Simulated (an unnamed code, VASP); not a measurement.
## Mg3CdS2: VASP beside the unnamed code

The input INCAR:

```
PREC     = Accurate       # precision mode
ENCUT    = 600            # plane-wave cutoff, eV
EDIFF    = 1E-6           # SCF threshold, eV
ISMEAR   = 0              # smearing method
SIGMA    = 0.1            # smearing width, eV
LREAL    = False          # projectors in reciprocal space
LASPH    = True           # aspherical terms in the spheres
NELM     = 100            # most SCF steps
ALGO     = Normal         # electronic algorithm
ISIF     = 3              # what is computed and relaxed
LWAVE    = False          # write WAVECAR
LCHARG   = False          # write CHGCAR
GGA      = PE             # functional
IBRION   = 2              # ionic algorithm
NSW      = 90             # ionic steps
EDIFFG   = -0.04          # ionic threshold
```

KPOINTS

```
regular mesh
0
Gamma
  6 6 2
```

POSCAR

```
Mg3CdS2
1.0
    4.4705156700      0.0000000000      0.0000000000
   -2.2352578300      3.8715801400      0.0000000000
    0.0000000000      0.0000000000      8.7360987500
Mg Cd S
3 1 2
Direct
    0.3333333300      0.6666666700      0.5000000000
    0.6666666700      0.3333333300      0.5000000000
    0.0000000000      0.0000000000      0.0000000000
    0.0000000000      0.0000000000      0.5000000000
    0.0000000000      0.0000000000      0.2412058100
    0.0000000000      0.0000000000      0.7587941900
```

Input for the unnamed code:

```yaml
crystal:
  lattice:
    - [4.47051567, 0.0, 0.0]
    - [-2.23525783, 3.87158014, 0.0]
    - [0.0, 0.0, 8.73609875]
  atoms:
    - { symbol: Mg, position: [0.33333333, 0.66666667, 0.5] }
    - { symbol: Mg, position: [0.66666667, 0.33333333, 0.5] }
    - { symbol: Mg, position: [0.0, 0.0, 0.0] }
    - { symbol: Cd, position: [0.0, 0.0, 0.5] }
    - { symbol: S, position: [0.0, 0.0, 0.24120581] }
    - { symbol: S, position: [0.0, 0.0, 0.75879419] }
basis:
  ecutwfc: 420
kpoints:
  mp_grid: { grid: [6, 6, 2] }
hamiltonian:
  xc: pbe
scf:
  occupations: { method: gaussian, width: 0.1 }
  lower_state_search: "off"
output:
  forces: true
  stress: true
  eigenvalues: true
relax:
  adjacent_minimum: "off"
  f_tol: 0.04
  max_steps: 70
  cell: { stress_tol: 0.4 }
```

Alike in both runs: task relaxation of cell and atoms; functional PBE; k mesh 6 × 6 × 2; occupations gaussian, width 0.1 eV; no spin polarisation.

|  | VASP | unnamed code |
| --- | --- | --- |
| version | VASP 6.6.1 | unnamed code |
| potentials or method | VASP PAW PBE potentials, release 64 (Mg, Cd, S), cutoff 600 eV | scalar-relativistic, plane waves, PAW |
| valence electrons in the cell | 30 | 62 |

The unnamed code gave:

```
gap on the k mesh at the Fermi level, each at its own relaxed structure (eV) : none
relaxed volume (Å³/atom)                                                     : 37.71
relaxed cell length with the largest relative difference (Å)                 : 5.228
```

Estimate VASP's values.

gap on the k mesh at the Fermi level, each at its own relaxed structure (eV): none; relaxed volume (Å³/atom): 38.02; relaxed cell length with the largest relative difference (Å): 5.246.

A gap of «none» marks a metal or a gap that the smearing closes. VASP's potentials hold 30 valence electrons a cell and the unnamed code's 62, so a difference there can come from the potentials and not from the codes.

Noted on VASP's run: the volume moved by over 15 %.

Run times:

- unnamed code: 25 s of wall time on 1 thread of an Intel Xeon 6975P-C (Granite Rapids), started by `dft run input.yaml --threads 1 --pin off --max-ram 2560MiB --backend cpu --events-out ev --progress --plain --runs-dir out`.

Each run was timed once on a shared host, so it is rough. The unnamed code's time covers its whole relaxation, of 9 steps. The unnamed code was a development build. These times show the scale of the cost.
